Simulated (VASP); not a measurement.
# ZnIn3Cu4Se8 (C2) in VASP: single point with PBEsol

Aim: the single point of ZnIn3Cu4Se8 with PBEsol.

All numbers are computed with VASP 6.6.1; they aren't measurements. Logs are shortened: lines on timing, memory, paths and dates and some standing lists are left out, and cuts for length are marked.

### 1 The cell of the first run

It takes space group C2 (No. 5, monoclinic). Conventional cell: a = 8.126 Å, b = 11.545 Å, c = 8.126 Å, α = 90.00°, β = 90.00°, γ = 90.00°. Within 3.4 Å of Zn (site symmetry 2) lie 4 Se at 2.57 Å. In (site symmetry 2) has 4 Se at 2.57 Å within 3.4 Å. Within 3.4 Å of In (site symmetry 1) lie 4 Se at 2.57 Å. Within 3.2 Å of Cu (site symmetry 2) lie 4 Se at 2.42 Å. Cu (site symmetry 2) has 4 Se at 2.42 Å within 3.2 Å. Cu (site symmetry 1) has 4 Se at 2.42 Å within 3.2 Å. Within 3.2 Å of Se (site symmetry 1) lie 2 Cu at 2.42 Å and 1 Zn at 2.57 Å and 1 In at 2.57 Å. Se (site symmetry 1) has 2 Cu at 2.42 Å and 2 In at 2.57 Å within 3.2 Å.

### 2 Single point, PBEsol

Contents of INCAR:

```
ALGO = Normal
EDIFF = 1E-6
ENCUT = 600
GGA = PS
GGA_COMPAT = False
ISIF = 2
ISMEAR = 0
LASPH = True
LCHARG = False
LREAL = False
LWAVE = False
NBANDS = 86
NELM = 120
PREC = Accurate
SIGMA = 0.1
```

Contents of KPOINTS:

```
k-points
0
Gamma
  4 4 2
```

Contents of POSCAR:

```
ZnIn3Cu4Se8
1.0
    2.8729037000      2.8729037000     -5.7727203400
    2.8729037000      2.8729037000      5.7727203400
    5.7458074000     -5.7458074000      0.0000000000
Zn In Cu Se
1 3 4 8
Direct
    0.5000000000      0.5000000000      0.0000000000
    0.0000000000      0.0000000000      0.5000000000
    0.0000000000      0.5000000000      0.2500000000
    0.5000000000      0.0000000000      0.7500000000
    0.0000000000      0.0000000000      0.0000000000
    0.5000000000      0.5000000000      0.5000000000
    0.0000000000      0.5000000000      0.7500000000
    0.5000000000      0.0000000000      0.2500000000
    0.1136900000      0.3636900000      0.9886900000
    0.6136900000      0.8636900000      0.4886900000
    0.6363100000      0.3863100000      0.7386900000
    0.1363100000      0.8863100000      0.2386900000
    0.6363100000      0.8863100000      0.0113100000
    0.1363100000      0.3863100000      0.5113100000
    0.6136900000      0.3636900000      0.2613100000
    0.1136900000      0.8636900000      0.7613100000
```

Potentials or basis: VASP PAW PBE potentials, release 64 (Zn, In_d, Cu, Se).

Run with:

```console
> cat potpaw_PBE.64/Zn/POTCAR potpaw_PBE.64/In_d/POTCAR potpaw_PBE.64/Cu/POTCAR potpaw_PBE.64/Se/POTCAR > POTCAR
> mpirun -np 1 vasp_std > vasp.out
```

OUTCAR:

```text
EDIFF = 1E-6
   ENCUT = 600
   GGA = PS
   ISIF = 2
   ISMEAR = 0
   LASPH = True
   LREAL = False
   NELM = 120
   PREC = Accurate

 ion  position               nearest neighbor table
   1  0.500  0.500  0.000-  11 2.57  15 2.57  13 2.57   9 2.57
   2  0.000  0.000  0.500-  12 2.57  16 2.57  14 2.57  10 2.57
   3  0.000  0.500  0.250-   9 2.57  14 2.57  12 2.57  15 2.57
   4  0.500  0.000  0.750-  10 2.57  13 2.57  11 2.57  16 2.57
   5  0.000  0.000  0.000-   9 2.42  12 2.42  13 2.42  16 2.42
   6  0.500  0.500  0.500-  10 2.42  11 2.42  14 2.42  15 2.42
[... 8 lines left out ...]
  15  0.614  0.364  0.261-   6 2.42   8 2.42   1 2.57   3 2.57
  16  0.114  0.864  0.761-   5 2.42   7 2.42   2 2.57   4 2.57

  LATTYP: Found a base centered orthorhombic cell.
 ALAT       =     8.1257987519
 B/A-ratio  =     1.4208376349
 C/A-ratio  =     1.0000000000

  Lattice vectors:

 A1 = (   2.8729037000,   2.8729037000,  -5.7727203400)
 A2 = (   2.8729037000,   2.8729037000,   5.7727203400)
 A3 = (   5.7458074000,  -5.7458074000,   0.0000000000)

Analysis of symmetry for initial positions (statically):
=====================================================================
 Subroutine PRICEL returns:
 Original cell was already a primitive cell.

 Routine SETGRP: Setting up the symmetry group for a
 base centered orthorhombic supercell.

 Subroutine GETGRP returns: Found  2 space group operations
 (whereof  2 operations were pure point group operations)
 out of a pool of  8 trial point group operations.

The static configuration has the point symmetry C_2 .

Analysis of symmetry for dynamics (positions and initial velocities):
=====================================================================
 Subroutine PRICEL returns:
 Original cell was already a primitive cell.

 Routine SETGRP: Setting up the symmetry group for a
 base centered orthorhombic supercell.

 Subroutine GETGRP returns: Found  2 space group operations
 (whereof  2 operations were pure point group operations)
 out of a pool of  8 trial point group operations.

The dynamic configuration has the point symmetry C_2 .

 Subroutine INISYM returns: Found  2 space group operations
 (whereof  2 operations are pure point group operations),
 and found     1 'primitive' translations

----------------------------------------------------------------------------------------

[... 113 lines left out ...]
   IBRION =     -1    ionic relax: 0-MD 1-quasi-New 2-CG
   NFREE  =      0    steps in history (QN), initial steepest desc. (CG)
   ISIF   =      2    stress and relaxation
   ISYM   =      2    0-nonsym 1-usesym 2-fastsym
   POTIM  = 0.5000    time-step for ionic-motion
   TEBEG  =    0.0;   TEEND  =   0.0 temperature during run
   PSTRESS=    0.0 pullay stress
   NELECT =     143.0000    total number of electrons
   NUPDOWN=      -1.0000    fix difference up-down
   EMIN   =  10.00;   EMAX   =-10.00  energy-range for DOS
   EFERMI =   0.00;   METHOD = LEGACY
   ISMEAR =     0;   SIGMA  =   0.10  broadening in eV -4-tet -1-fermi 0-gaus
   EFERMI_NEDOS =   21; number of points for ismear=-14 and -15
   IALGO  =     38    algorithm
   IMIX   =      4    mixing-type and parameters
     AMIX     =   0.40;   BMIX     =  1.00
     AMIX_MAG =   1.60;   BMIX_MAG =  1.00
  volume/ion in A,a.u.               =      23.82       160.76
  Fermi-wavevector in a.u.,A,eV,Ry     =   1.180726  2.231249 18.968086  1.394115
  Thomas-Fermi vector in A             =   2.317013
   LORBIT       =      0    0 simple, 1 ext, 2 COOP (PROOUT), +10 PAW based schemes
   GGA     = PS    functional components
   LHFCALC =     F    Hartree Fock is set to
   AEXX    =    0.0000 exact exchange contribution
   IVDW    =     0    specifies the selected vdW correction
   LEPSILON=     F    determine dielectric tensor
   LRPA    =     F    only Hartree local field effects (RPA)
 non-spin polarized calculation
 Gauss-broadening in eV      SIGMA  =   0.10
  energy-cutoff  :      600.00
  volume of cell :      381.16
 maximum number of plane-waves:     12780
   NGX = 29   NGY = 29   NGZ = 33

 number of electron     143.0000002 magnetization

 Free energy of the ion-electron system (eV)
  ---------------------------------------------------
  ext. energy  EPLUGINS =         0.00000000
  ---------------------------------------------------
  free energy    TOTEN  =       -64.69910006 eV

  energy without entropy =      -64.68147697  energy(sigma->0) =      -64.69028851

 E-fermi :   3.5773     XC(G=0):  -9.5533

 val. band max:        3.5252940393   @ k =  -0.2500   0.2500   0.5000
 cond. band min:       3.6102967768   @ k =   0.0000   0.0000   0.5000
 fundamental gap:      0.0850027375
 Fermi energy:         3.5772739616

 k-point     1 :       0.0000    0.0000    0.0000
  band No.  band energies     occupation
      1     -11.4705      2.00000
      2     -11.4626      2.00000
      3     -11.4147      2.00000
      4     -11.1995      2.00000
      5     -11.1624      2.00000
      6     -11.1583      2.00000
[... 1193 lines left out ...]
     82       7.6659      0.00000
     83       7.7481      0.00000
 [bands above 83 left out]

------------------------ aborting loop because EDIFF is reached ----------------------------------------

  FORCE on cell =-STRESS in cart. coord.  units (eV):
  Direction    XX          YY          ZZ          XY          YZ          ZX
  --------------------------------------------------------------------------------------
  -------------------------------------------------------------------------------------
  Total       -1.6378031     -1.6246319     -1.8614149     -0.0585199      0.0000000      0.0000000
  in kB       -6.8842976     -6.8289339     -7.8242215     -0.2459811      0.0000000      0.0000000
  external PRESSURE =      -7.1791510 kB  Pullay stress =       0.0000000 kB

 VOLUME and BASIS-vectors are now :
 -----------------------------------------------------------------------------
  energy-cutoff  :      600.00
  volume of cell :      381.16
      direct lattice vectors                 reciprocal lattice vectors
     2.872903700  2.872903700 -5.772720340     0.087019972  0.087019972 -0.086614277
     2.872903700  2.872903700  5.772720340     0.087019972  0.087019972  0.086614277
     5.745807400 -5.745807400  0.000000000     0.087019972 -0.087019972  0.000000000

 POSITION                                       TOTAL-FORCE (eV/Angst)
 -----------------------------------------------------------------------------------
      2.87290      2.87290      0.00000         0.000000     -0.000000      0.027516
      2.87290     -2.87290      0.00000        -0.000000     -0.000000      0.027132
      2.87290      0.00000      2.88636        -0.371851     -0.018188      0.014217
      5.74581     -2.87290     -2.88636         0.371851      0.018188      0.014217
      0.00000      0.00000      0.00000         0.000000     -0.000000      0.167508
      5.74581      0.00000      0.00000        -0.000000     -0.000000     -0.166915
[... 8 lines left out ...]
      4.30936      1.30648     -1.44318        -0.479180     -0.042091      0.538633
      7.18226     -1.56642      4.32954        -0.065137     -0.646713     -0.007649
 -----------------------------------------------------------------------------------
    total drift:                                0.000000      0.000000      0.000364

  FREE ENERGIE OF THE ION-ELECTRON SYSTEM (eV)
  ---------------------------------------------------
  free  energy   TOTEN  =       -64.6991000574 eV

  energy  without entropy=      -64.6814769725  energy(sigma->0) =      -64.69028851
```

OSZICAR:

```text
N       E                     dE             d eps       ncg     rms          rms(c)
DAV:   1     0.160261004720E+04    0.16026E+04   -0.65237E+04  2408   0.213E+03
DAV:   2     0.258846962767E+03   -0.13438E+04   -0.12995E+04  2408   0.546E+02
DAV:   3    -0.355625893781E+02   -0.29441E+03   -0.27976E+03  2768   0.254E+02
DAV:   4    -0.682270708099E+02   -0.32664E+02   -0.32002E+02  3432   0.836E+01
DAV:   5    -0.694132519370E+02   -0.11862E+01   -0.11764E+01  3648   0.189E+01    0.202E+01
DAV:   6    -0.694692856242E+02   -0.56034E-01   -0.80984E+01  3642   0.113E+02    0.147E+01
DAV:   7    -0.643677882447E+02    0.51015E+01   -0.21614E+01  3296   0.822E+01    0.626E+00
DAV:   8    -0.649813923316E+02   -0.61360E+00   -0.99072E+00  3936   0.290E+01    0.498E+00
DAV:   9    -0.646924261794E+02    0.28897E+00   -0.23914E+00  3520   0.218E+01    0.108E+00
DAV:  10    -0.647018187087E+02   -0.93925E-02   -0.22942E-01  3512   0.777E+00    0.896E-01
DAV:  11    -0.646995893969E+02    0.22293E-02   -0.72655E-02  3368   0.514E+00    0.598E-01
DAV:  12    -0.646994750891E+02    0.11431E-03   -0.11784E-02  3544   0.114E+00    0.196E-01
DAV:  13    -0.646990420628E+02    0.43303E-03   -0.47333E-03  3864   0.111E+00    0.746E-02
DAV:  14    -0.646991373777E+02   -0.95315E-04   -0.15020E-03  3616   0.422E-01    0.664E-02
DAV:  15    -0.646991219287E+02    0.15449E-04   -0.13019E-04  3384   0.121E-01    0.460E-02
DAV:  16    -0.646990975094E+02    0.24419E-04   -0.97691E-05  3840   0.143E-01    0.134E-02
DAV:  17    -0.646991005906E+02   -0.30812E-05   -0.49224E-05  3240   0.584E-02    0.899E-03
DAV:  18    -0.646991000574E+02    0.53323E-06   -0.26914E-06  1872   0.225E-02
   1 F= -.64699100E+02 E0= -.64690289E+02  d E =-.176231E-01
```

It took 39 min on 1 thread of Intel Xeon 8259CL, shared host; peak memory 0.82 GiB.

Results:

| Quantity | Value |
| --- | --- |
| Free energy | -64.6991 eV |
| Pressure | -0.7 GPa |
| Largest force | 0.736 eV/Å |
| Band gap on the k mesh | zero (an odd number of electrons rules out a gap without spin polarisation) |

Forces on the atoms (eV/Å):
```
Zn   0.000  0.000  0.028
In   0.000  0.000  0.027
In  -0.372 -0.018  0.014
In   0.372  0.018  0.014
Cu   0.000  0.000  0.168
Cu   0.000  0.000 -0.167
Cu  -0.038 -0.156  0.005
Cu   0.038  0.156  0.005
Se   0.046  0.524 -0.515
Se  -0.714 -0.033 -0.063
Se   0.479  0.042  0.539
Se   0.065  0.647 -0.008
Se  -0.046 -0.524 -0.515
Se   0.714  0.033 -0.063
Se  -0.479 -0.042  0.539
Se  -0.065 -0.647 -0.008
```

Stress tensor (GPa, compression positive):
```
-0.69 -0.02  0.00
-0.02 -0.68  0.00
 0.00  0.00 -0.78
```

Levels at points of the mesh, in eV from the Fermi level:
| k point | band 69 | band 70 | band 71 | band 72 | band 73 | band 74 | band 75 | band 76 |
| --- | --- | --- | --- | --- | --- | --- | --- | --- |
| (0.00, 0.00, 0.00) | -0.26 | 0.25 | 0.27 | 0.28 | 0.28 | 1.45 | 1.63 | 2.24 |
| (0.50, 0.00, 0.00) | -0.22 | -0.20 | -0.11 | -0.07 | 1.47 | 1.82 | 2.36 | 2.73 |
| (0.50, 0.50, 0.00) | -0.60 | -0.47 | -0.26 | -0.25 | 1.43 | 1.50 | 2.21 | 2.26 |
| (0.00, 0.00, 0.50) | -0.39 | -0.34 | 0.03 | 0.18 | 1.74 | 2.05 | 2.41 | 2.91 |
| (0.50, 0.00, 0.50) | -0.87 | -0.78 | -0.30 | -0.29 | 2.39 | 2.67 | 2.86 | 3.32 |
| (0.50, 0.50, 0.50) | -0.68 | -0.64 | -0.53 | -0.49 | 1.98 | 2.15 | 2.17 | 2.76 |

Caveat: the k points lie up to 0.39 Å⁻¹ apart, too coarse for converged energies and pressures of a metal; the PAW data sets were made with another functional, which shifts forces and pressure a little; spin-orbit coupling is left out, which moves the levels of the heavy elements; an odd number of electrons without spin polarisation forces a metal; a magnetic or distorted state may lie lower. With open d or f shells a metallic result of PBEsol can be an artefact of self-interaction; +U or a hybrid may open a gap.

The gap in the log of VASP goes by the Fermi energy; the results here count the filled bands.